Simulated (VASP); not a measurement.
# Ge4MoPt (P6/mmm) in VASP: single point with PBE

Aim: the single point of Ge4MoPt with PBE.

Program: VASP 6.6.1. These are calculated values, not measurements. Logs are shortened: lines on timing, memory, paths and dates and some standing lists are left out, and cuts for length are marked.

### 1 The cell of the first run

Symmetry: P6/mmm, No. 191, hexagonal system. The conventional cell has a = 4.754 Å, b = 4.754 Å, c = 5.191 Å, α = 90.00°, β = 90.00°, γ = 120.00°. Within 3.3 Å of Ge (site symmetry 3m) lie 5 Ge at 2.54 to 2.74 Å and 3 Mo at 3.02 Å and 3 Pt at 3.05 Å. Within 3.4 Å of Mo (site symmetry 6/mmm) lie 2 Pt at 2.60 Å and 12 Ge at 3.02 Å. Pt (site symmetry 6/mmm) has 2 Mo at 2.60 Å and 12 Ge at 3.05 Å within 3.4 Å.

The cell was generated, and may not be a known phase.

### 2 Single point, PBE

INCAR

```
SYSTEM = Ge4MoPt
PREC = Accurate ; ENCUT = 500
EDIFF = 1E-6 ; ISMEAR = 0
SIGMA = 0.2 ; LREAL = .FALSE.
LASPH = .TRUE. ; NELM = 120
ALGO = Normal ; ISIF = 2
LWAVE = .FALSE. ; LCHARG = .FALSE.
GGA = PE ; NBANDS = 49
GGA_COMPAT = .FALSE.
```

KPOINTS

```
regular mesh
0
G
  5 5 2
  0 0 0
```

POSCAR

```
Ge4MoPt
1.0
    4.7544209235      0.0000000000      0.0000000000
   -2.3772104618      4.1174493001      0.0000000000
    0.0000000000      0.0000000000      5.1908612868
Ge Mo Pt
4 1 1
Direct
    0.3333333333      0.6666666667      0.7557053238
    0.3333333333      0.6666666667      0.2442946762
    0.6666666667      0.3333333333      0.7557053238
    0.6666666667      0.3333333333      0.2442946762
    0.0000000000      0.0000000000      0.0000000000
    0.0000000000      0.0000000000      0.5000000000
```

Potentials or basis: VASP PAW PBE potentials, release 64 (Ge_d, Mo_sv, Pt).

The run is started by

```sh
$ cat potpaw_PBE.64/Ge_d/POTCAR potpaw_PBE.64/Mo_sv/POTCAR potpaw_PBE.64/Pt/POTCAR > POTCAR
$ mpirun -np 1 vasp_std > vasp.out
```

OUTCAR:

```text
SYSTEM = Ge4MoPt
   PREC = Accurate
   ENCUT = 500
   EDIFF = 1E-6
   ISMEAR = 0
   LREAL = .FALSE.
   LASPH = .TRUE.
   NELM = 120
   ISIF = 2
   GGA = PE

 ion  position               nearest neighbor table
   1  0.333  0.667  0.756-   2 2.54   2 2.65   3 2.74   3 2.74   3 2.74   5 3.02   5 3.02   5 3.02
                             6 3.05   6 3.05   6 3.05
   2  0.333  0.667  0.244-   1 2.54   1 2.65   4 2.74   4 2.74   4 2.74   5 3.02   5 3.02   5 3.02
                             6 3.05   6 3.05   6 3.05
   3  0.667  0.333  0.756-   4 2.54   4 2.65   1 2.74   1 2.74   1 2.74   5 3.02   5 3.02   5 3.02
                             6 3.05   6 3.05   6 3.05
   4  0.667  0.333  0.244-   3 2.54   3 2.65   2 2.74   2 2.74   2 2.74   5 3.02   5 3.02   5 3.02
                             6 3.05   6 3.05   6 3.05
   5  0.000  0.000  0.000-   6 2.60   6 2.60   3 3.02   4 3.02   1 3.02   2 3.02   3 3.02   4 3.02
                             1 3.02   2 3.02   3 3.02   4 3.02   1 3.02   2 3.02
   6  0.000  0.000  0.500-   5 2.60   5 2.60   3 3.05   4 3.05   1 3.05   2 3.05   3 3.05   4 3.05
                             1 3.05   2 3.05   3 3.05   4 3.05   1 3.05   2 3.05

  LATTYP: Found a hexagonal cell.
 ALAT       =     4.7544209235
 C/A-ratio  =     1.0917967446

  Lattice vectors:

 A1 = (   4.7544209235,   0.0000000000,   0.0000000000)
 A2 = (  -2.3772104618,   4.1174493001,   0.0000000000)
 A3 = (   0.0000000000,   0.0000000000,   5.1908612868)

Analysis of symmetry for initial positions (statically):
=====================================================================
 Subroutine PRICEL returns:
 Original cell was already a primitive cell.

 Routine SETGRP: Setting up the symmetry group for a
 hexagonal supercell.

 Subroutine GETGRP returns: Found 24 space group operations
 (whereof 24 operations were pure point group operations)
 out of a pool of 24 trial point group operations.

The static configuration has the point symmetry D_6h.

Analysis of symmetry for dynamics (positions and initial velocities):
=====================================================================
 Subroutine PRICEL returns:
 Original cell was already a primitive cell.

 Routine SETGRP: Setting up the symmetry group for a
 hexagonal supercell.

 Subroutine GETGRP returns: Found 24 space group operations
 (whereof 24 operations were pure point group operations)
 out of a pool of 24 trial point group operations.

The dynamic configuration has the point symmetry D_6h.

 Subroutine INISYM returns: Found 24 space group operations
 (whereof 24 operations are pure point group operations),
 and found     1 'primitive' translations

----------------------------------------------------------------------------------------

                                     Primitive cell

  volume of cell :     101.6168

  direct lattice vectors                    reciprocal lattice vectors
     4.754420923  0.000000000  0.000000000     0.210330557  0.121434404  0.000000000
    -2.377210462  4.117449300  0.000000000     0.000000000  0.242868807  0.000000000
     0.000000000  0.000000000  5.190861287     0.000000000  0.000000000  0.192646257

  length of vectors
     4.754420923  4.754420924  5.190861287     0.242868807  0.242868807  0.192646257

  position of ions in fractional coordinates (direct lattice)
     0.333333333  0.666666667  0.755705324
     0.333333333  0.666666667  0.244294676
     0.666666667  0.333333333  0.755705324
     0.666666667  0.333333333  0.244294676
     0.000000000  0.000000000  0.000000000
     0.000000000  0.000000000  0.500000000

  ion indices of the primitive-cell ions
   primitive index   ion index
                 1           1
                 2           2
                 3           3
                 4           4
                 5           5
                 6           6

----------------------------------------------------------------------------------------

 KPOINTS: regular mesh

Automatic generation of k-mesh.
 Grid dimensions read from file:
 generate k-points for:    5    5    2

 Generating k-lattice:

  Cartesian coordinates                     Fractional coordinates (reciprocal lattice)
     0.042066111  0.024286881  0.000000000     0.200000000 -0.000000000  0.000000000
     0.000000000  0.048573761  0.000000000     0.000000000  0.200000000  0.000000000
     0.000000000  0.000000000  0.096323129     0.000000000  0.000000000  0.500000000

  Length of vectors
     0.048573761  0.048573761  0.096323129

  Shift w.r.t. Gamma in fractional coordinates (k-lattice)
     0.000000000  0.000000000  0.000000000

 Subroutine IBZKPT returns following result:
 ===========================================

 Found     10 irreducible k-points:

 Following reciprocal coordinates:
            Coordinates               Weight
  0.000000  0.000000  0.000000      1.000000
  0.200000 -0.000000  0.000000      6.000000
  0.400000  0.000000  0.000000      6.000000
  0.200000  0.200000  0.000000      6.000000
  0.400000  0.200000  0.000000      6.000000
  0.000000  0.000000  0.500000      1.000000
  0.200000 -0.000000  0.500000      6.000000
  0.400000  0.000000  0.500000      6.000000
  0.200000  0.200000  0.500000      6.000000
  0.400000  0.200000  0.500000      6.000000
   k-points           NKPTS =     10   k-points in BZ     NKDIM =     10   number of bands    NBANDS=     49
   number of dos      NEDOS =    301   number of ions     NIONS =      6
   total plane-waves  NPLWV =  51840
   dimension x,y,z NGX =    36 NGY =   36 NGZ =   40
   dimension x,y,z NGXF=    72 NGYF=   72 NGZF=   80
   ions per type =               4   1   1
   NGX,Y,Z   is equivalent  to a cutoff of  12.59, 12.59, 12.81 a.u.
   NGXF,Y,Z  is equivalent  to a cutoff of  25.18, 25.18, 25.62 a.u.
 SYSTEM =  Ge4MoPt
   PREC   = accura    normal or accurate (medium, high low for compatibility)
   ISTART =      0    job   : 0-new  1-cont  2-samecut
   ICHARG =      2    charge: 1-file 2-atom 10-const
   ISPIN  =      1    spin polarized calculation?
   LNONCOLLINEAR =      F non collinear calculations
   LSORBIT =      F    spin-orbit coupling
   LASPH  =      T    aspherical Exc in radial PAW
   ENCUT  =  500.0 eV  36.75 Ry    6.06 a.u.   8.67  8.67  9.46*2*pi/ulx,y,z
   NELM   =    120;   NELMIN=  2; NELMDL= -5     # of ELM steps
   EDIFF  = 0.1E-05   stopping-criterion for ELM
   LREAL  =      F    real-space projection
   EDIFFG = 0.1E-04   stopping-criterion for IOM
   NSW    =      0    number of steps for IOM
   IBRION =     -1    ionic relax: 0-MD 1-quasi-New 2-CG
   NFREE  =      0    steps in history (QN), initial steepest desc. (CG)
   ISIF   =      2    stress and relaxation
   ISYM   =      2    0-nonsym 1-usesym 2-fastsym
   POTIM  = 0.5000    time-step for ionic-motion
   TEBEG  =    0.0;   TEEND  =   0.0 temperature during run
   PSTRESS=    0.0 pullay stress
   NELECT =      80.0000    total number of electrons
   NUPDOWN=      -1.0000    fix difference up-down
   EMIN   =  10.00;   EMAX   =-10.00  energy-range for DOS
   EFERMI =   0.00;   METHOD = LEGACY
   ISMEAR =     0;   SIGMA  =   0.20  broadening in eV -4-tet -1-fermi 0-gaus
   EFERMI_NEDOS =   21; number of points for ismear=-14 and -15
   IALGO  =     38    algorithm
   IMIX   =      4    mixing-type and parameters
     AMIX     =   0.40;   BMIX     =  1.00
     AMIX_MAG =   1.60;   BMIX_MAG =  1.00
  volume/ion in A,a.u.               =      16.94       114.29
  Fermi-wavevector in a.u.,A,eV,Ry     =   1.511645  2.856594 31.090260  2.285070
  Thomas-Fermi vector in A             =   2.621674
   LORBIT       =      0    0 simple, 1 ext, 2 COOP (PROOUT), +10 PAW based schemes
   GGA     = PE    functional components
   LHFCALC =     F    Hartree Fock is set to
   AEXX    =    0.0000 exact exchange contribution
   IVDW    =     0    specifies the selected vdW correction
   LEPSILON=     F    determine dielectric tensor
   LRPA    =     F    only Hartree local field effects (RPA)
 non-spin polarized calculation
 Gauss-broadening in eV      SIGMA  =   0.20
  energy-cutoff  :      500.00
  volume of cell :      101.62
 maximum number of plane-waves:      2598
 NGX is ok and might be reduce to    36
   NGX = 17   NGY = 17   NGZ = 19

 number of electron      80.0000005 magnetization

 Free energy of the ion-electron system (eV)
  ---------------------------------------------------
  ext. energy  EPLUGINS =         0.00000000
  ---------------------------------------------------
  free energy    TOTEN  =       -32.89032470 eV

  energy without entropy =      -32.83702085  energy(sigma->0) =      -32.86367278

 E-fermi :   9.0402     XC(G=0): -12.1699

 val. band max:        8.9254799659   @ k =   0.2000   0.2000   0.5000
 cond. band min:       9.0763767219   @ k =   0.0000   0.0000   0.5000
 fundamental gap:      0.1508967560
 Fermi energy:         9.0402253281

 k-point     1 :       0.0000    0.0000    0.0000
  band No.  band energies     occupation
      1     -52.0637      2.00000
      2     -26.2352      2.00000
      3     -26.1260      2.00000
      4     -26.1260      2.00000
      5     -16.2003      2.00000
      6     -16.1341      2.00000
[... 41 lines left out ...]
     48      14.9713      0.00000
     49      15.4387      0.00000

 k-point     2 :       0.2000   -0.0000    0.0000
  band No.  band energies     occupation
      1     -52.0637      2.00000
      2     -26.2350      2.00000
      3     -26.1274      2.00000
      4     -26.1264      2.00000
      5     -16.1962      2.00000
      6     -16.1427      2.00000
[... 41 lines left out ...]
     48      13.3144      0.00000
     49      13.8460      0.00000

 k-point     3 :       0.4000    0.0000    0.0000
  band No.  band energies     occupation
      1     -52.0636      2.00000
      2     -26.2347      2.00000
      3     -26.1296      2.00000
      4     -26.1269      2.00000
      5     -16.1858      2.00000
      6     -16.1601      2.00000
[... 353 lines left out ...]
     48      12.1987      0.00000
     49      14.6836      0.00000

 k-point    10 :       0.4000    0.2000    0.5000
  band No.  band energies     occupation
      1     -52.0623      2.00000
      2     -26.2587      2.00000
      3     -26.1300      2.00000
      4     -26.1283      2.00000
      5     -16.0751      2.00000
      6     -16.0687      2.00000
[... 41 lines left out ...]
     48      12.5144      0.00000
     49      12.6133      0.00000

------------------------ aborting loop because EDIFF is reached ----------------------------------------

  FORCE on cell =-STRESS in cart. coord.  units (eV):
  Direction    XX          YY          ZZ          XY          YZ          ZX
  --------------------------------------------------------------------------------------
  -------------------------------------------------------------------------------------
  Total        0.2072526      0.2072526      0.3201474     -0.0000000     -0.0000000      0.0000000
  in kB        3.2677235      3.2677235      5.0477202     -0.0000000     -0.0000000      0.0000000
  external PRESSURE =       3.8610557 kB  Pullay stress =       0.0000000 kB

 VOLUME and BASIS-vectors are now :
 -----------------------------------------------------------------------------
  energy-cutoff  :      500.00
  volume of cell :      101.62
      direct lattice vectors                 reciprocal lattice vectors
     4.754420923  0.000000000  0.000000000     0.210330557  0.121434404  0.000000000
    -2.377210462  4.117449300  0.000000000     0.000000000  0.242868807  0.000000000
     0.000000000  0.000000000  5.190861287     0.000000000  0.000000000  0.192646257

 POSITION                                       TOTAL-FORCE (eV/Angst)
 -----------------------------------------------------------------------------------
     -0.00000      2.74497      3.92276        -0.000000     -0.000000      0.070744
     -0.00000      2.74497      1.26810        -0.000000     -0.000000     -0.070744
      2.37721      1.37248      3.92276         0.000000      0.000000      0.070744
      2.37721      1.37248      1.26810         0.000000      0.000000     -0.070744
      0.00000      0.00000      0.00000         0.000000     -0.000000      0.000000
      0.00000      0.00000      2.59543         0.000000     -0.000000      0.000000
 -----------------------------------------------------------------------------------
    total drift:                                0.000000      0.000000      0.000000

  FREE ENERGIE OF THE ION-ELECTRON SYSTEM (eV)
  ---------------------------------------------------
  free  energy   TOTEN  =       -32.8903247016 eV

  energy  without entropy=      -32.8370208504  energy(sigma->0) =      -32.86367278
```

Run time: 56 s. Hardware: 1 thread of Intel Xeon 8481C, shared host; peak memory 0.24 GiB.

Results:

* Free energy: -32.8903 eV
* Pressure: 0.4 GPa
* Largest force: 0.071 eV/Å
* Band gap on the k mesh: zero (bands 40 and 41 overlap by 0.52 eV)

Forces in eV/Å, atoms in the order of the input:
```
Ge   0.000  0.000  0.071
Ge   0.000  0.000 -0.071
Ge   0.000  0.000  0.071
Ge   0.000  0.000 -0.071
Mo   0.000  0.000  0.000
Pt   0.000  0.000  0.000
```

Levels at points of the mesh, in eV from the Fermi level:
```tsv
k point	band 38	band 39	band 40	band 41	band 42	band 43
(0.00, 0.00, 0.00)	-1.17	-1.17	-0.46	-0.46	0.51	0.51
(0.00, 0.00, 0.50)	-2.21	-0.18	0.04	0.04	1.11	1.80
```

Caveat: the k points lie up to 0.61 Å⁻¹ apart, too coarse for converged energies and pressures of a metal; spin-orbit coupling is left out, which moves the levels of the heavy elements.

The gap in the log of VASP goes by the Fermi energy; the results here count the filled bands.